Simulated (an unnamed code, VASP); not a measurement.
# One calculation of K3Br, two programs

```
K Br
1.0
     5.14788    0.00000    0.00000
     0.00000    5.14788    0.00000
     0.00000    0.00000    5.14788
K Br
3 1
Direct
  0.00000 0.50000 0.50000
  0.50000 0.00000 0.50000
  0.50000 0.50000 0.00000
  0.00000 0.00000 0.00000
```

Alike in both runs: task relaxation of cell and atoms; functional PBE; k mesh 4 × 4 × 4; occupations gaussian, width 0.1 eV; no spin polarisation.

```csv
,VASP,unnamed code
version,VASP 6.6.1,unnamed code
potentials or method,"VASP PAW PBE potentials, release 64 (K_sv, Br)","scalar-relativistic, plane waves, PAW"
plane-wave cutoff (eV),600,420
valence electrons in the cell,34,34
```

|  | VASP | unnamed code | unnamed code less VASP |
| --- | --- | --- | --- |
| gap on the k mesh at the Fermi level, each at its own relaxed structure (eV) | none | none | - |
| relaxed volume (Å³/atom) | 52.03 | 49.45 | -2.578 |
| relaxed length of the cell vector where the two differ most in proportion (Å) | 5.926 | 5.827 | -0.0995 |

A gap of «none» marks a metal or a gap that the smearing closes.

Noted on VASP's run: the volume moved by over 15 %.

Time and hardware:

- unnamed code: 17 s of wall time on 1 thread of an AMD EPYC 7R43 (Zen 3), started by `dft run input.yaml --threads 1 --pin off --max-ram 2560MiB --backend cpu --events-out ev --progress --plain --runs-dir out`.

Each run was timed once on a host shared with other jobs, which can slow it. The unnamed code's time covers its whole relaxation, of 5 steps. The unnamed code was a development build.
